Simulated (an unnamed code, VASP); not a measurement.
**One calculation of NbC, two programs**

INCAR

```
SYSTEM = NbC
PREC = Accurate
ENCUT = 520
EDIFF = 1E-8
ISMEAR = -1
SIGMA = 0.08
LREAL = .False.
LASPH = .True.
NELM = 120
ALGO = Normal
ISIF = 2
LWAVE = .False.
LCHARG = .False.
GGA = PS
LEFG = .True.
NBANDS = 16
GGA_COMPAT = .False.
```

The input KPOINTS:

```
regular mesh
0
Gamma
  14 14 14
  0 0 0
```

The input POSCAR:

```
NbC
1.0
    0.0000000000      2.2220000000      2.2000000000
    2.2220000000      0.0000000000      2.2000000000
    2.2220000000      2.2220000000      0.0000000000
Nb C
1 1
Direct
    0.0000000000      0.0000000000      0.0000000000
    0.5000000000      0.5000000000      0.5000000000
```

Input for the unnamed code:

```yaml
crystal:
  lattice:
    - [0.0, 2.222, 2.2]
    - [2.222, 0.0, 2.2]
    - [2.222, 2.222, 0.0]
  atoms:
    - { symbol: Nb, position: [0.0, 0.0, 0.0] }
    - { symbol: C, position: [0.5, 0.5, 0.5] }
kpoints:
  mp_grid: { grid: [14, 14, 14] }
scf:
  occupations: { method: fermi_dirac, width: 0.08 }
hamiltonian:
  xc: pbesol
  pseudopotentials: { kind: all_electron, datasets: crystal }
output:
  forces: true
  stress: true
  eigenvalues: true
  efg: { contact_densities: true }
```

Change from the starting cell: equal xx and yy strain of +1 %, crystal datasets.

Alike in both runs: task electric field gradients; functional PBEsol; k mesh 14 × 14 × 14; occupations fermi-dirac, width 0.08 eV; no spin polarisation.

|  | VASP | unnamed code |
| --- | --- | --- |
| version | VASP 6.6.1 | unnamed code |
| potentials or method | VASP PAW PBE potentials, release 64 (Nb_sv, C), cutoff 520 eV | all-electron PAW with datasets made for the crystal, scalar-relativistic |

The unnamed code gave:

* pressure (GPa): 4.6
* traceless stress, the component that is largest in VASP (GPa): 4.25
* size of Vzz on the site where it differs most (V/Å²): 19.5

Question: What did VASP give for the same quantities?

Answer: Pressure (GPa): 4.3; traceless stress, the component that is largest in VASP (GPa): 4.26; size of Vzz on the site where it differs most (V/Å²): 19.2.

VASP's potentials were made for PBE, not for PBEsol. The unnamed code ran all-electron here, and VASP with PAW potentials.

Cost of the runs:

- unnamed code: 14 s of wall time on 1 thread of an Intel Xeon 6975P-C (Granite Rapids), started by `dft run input.yaml --threads 1 --pin off --max-ram 3072MiB --backend cpu --events-out ev --progress --plain --runs-dir out`.

Each time is that of a single run on a shared host, so it is rough. A time includes anything else that the run computed. The unnamed code was a development build. These times show the scale of the cost.
